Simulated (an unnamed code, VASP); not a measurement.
## WC2 in VASP and in the unnamed code

```
CELL_PARAMETERS angstrom
-1.52833 1.52833 2.97787
1.52833 -1.52833 2.97787
1.52833 1.52833 -2.97787
ATOMIC_POSITIONS crystal
C 0.37989 0.37989 0.00000
C 0.62011 0.62011 0.00000
W 0.00000 0.00000 0.00000
```

Alike in both runs: task relaxation of cell and atoms; functional PBE; k mesh 20 × 20 × 20; occupations gaussian, width 0.1 eV; no spin polarisation.

```csv
,VASP,unnamed code
version,VASP 6.6.1,unnamed code
potentials or method,"VASP PAW PBE potentials, release 64 (C, W_sv)","scalar-relativistic, plane waves, PAW"
plane-wave cutoff (eV),600,420
valence electrons in the cell,22,22
```

The unnamed code gave:

| Quantity | Value |
| --- | --- |
| gap on the k mesh at the Fermi level, each at its own relaxed structure (eV) | none |
| relaxed volume (Å³/atom) | 9.25 |
| relaxed length of the cell vector where the two differ most in proportion (Å) | 3.693 |

Q: Which values does VASP return?

A: gap on the k mesh at the Fermi level, each at its own relaxed structure (eV): none; relaxed volume (Å³/atom): 9.27; relaxed length of the cell vector where the two differ most in proportion (Å): 3.696.

A gap of «none» marks a metal or a gap that the smearing closes.

Spin-orbit coupling is off throughout.

Cost of the runs:

- unnamed code: 90 s of wall time on 1 thread of an Arm Neoverse V2, started by `dft run input.yaml --threads 1 --pin off --max-ram 2560MiB --backend cpu --events-out ev --progress --plain --runs-dir out`.

Each run was timed once on a shared host, so it is rough. The unnamed code's time covers its whole relaxation, of 6 steps. The unnamed code was a development build.
